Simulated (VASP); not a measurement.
NiO: single point with PBE

The system is NiO.

```
CELL_PARAMETERS angstrom
0.00000 2.32834 2.32834
2.32834 0.00000 2.32834
2.32834 2.32834 0.00000
ATOMIC_POSITIONS crystal
Ni 0.00000 0.00000 0.00000
O 0.25000 0.25000 0.25000
```

| Property | Result |
| --- | --- |
| Program | VASP 6.6.1 |
| Task | single point |
| Functional | PBE |
| Potentials or basis | VASP PAW PBE potentials, release 64 (Ni_sv_GW, O_h) |
| Cutoff | 1340 eV |
| k mesh | 10 × 10 × 10 |
| Occupations | fermi-dirac, width 0.05 eV |
| Spin | collinear spin, ferromagnetic start |
| Starting moments | [1.0, 0.0] μB |
| Dipole correction | no |
| Further INCAR settings | ALGO = Normal; EDIFF = 1e-06; NBANDS = 23 |

```json
{"Pressure": "-13.1 GPa", "Band gap on the k mesh": "zero (filled and empty bands overlap)", "Net moment": "2.00 μB per cell", "Site moments": "Ni +1.57; O +0.28 μB", "Valence electrons inside the program's atomic spheres": "Ni 16.11; O 3.31"}
```

Levels at points of the mesh, in eV from the Fermi level:
Spin up:
| k point | band 11 | band 12 | band 13 | band 14 | band 15 | band 16 |
| --- | --- | --- | --- | --- | --- | --- |
| (0.00, 0.00, 0.00) | -0.11 | -0.11 | -0.11 | 0.18 | 13.39 | 13.39 |
| (0.50, 0.00, 0.00) | -2.27 | -0.80 | -0.80 | 5.27 | 6.79 | 12.97 |
| (0.50, 0.50, 0.00) | -1.88 | -1.88 | -1.73 | 5.10 | 8.76 | 10.72 |
Spin down:
| k point | band 8 | band 9 | band 10 | band 11 | band 12 | band 13 | band 14 | band 15 |
| --- | --- | --- | --- | --- | --- | --- | --- | --- |
| (0.00, 0.00, 0.00) | -4.33 | -1.22 | -1.22 | 0.48 | 1.56 | 1.56 | 1.56 | 13.66 |
| (0.50, 0.00, 0.00) | -4.13 | -1.04 | -1.04 | -0.60 | 0.79 | 0.79 | 5.60 | 7.28 |
| (0.50, 0.50, 0.00) | -3.86 | -1.21 | -0.97 | -0.71 | -0.02 | -0.02 | 5.53 | 9.42 |

Run time: 4.3 min on 1 thread of Intel(R) Xeon(R) Platinum 8488C (Sapphire Rapids) (shared host), peak memory 0.44 GiB.

Caveat: the cell stands under tension; a cell with one magnetic atom can't hold antiferromagnetic order, which such compounds often take; semilocal functionals often make such compounds metallic where correlation or magnetic order opens a gap, which also shifts bond lengths. With open d or f shells a metallic result of PBE can be an artefact of self-interaction; +U or a hybrid may open a gap.
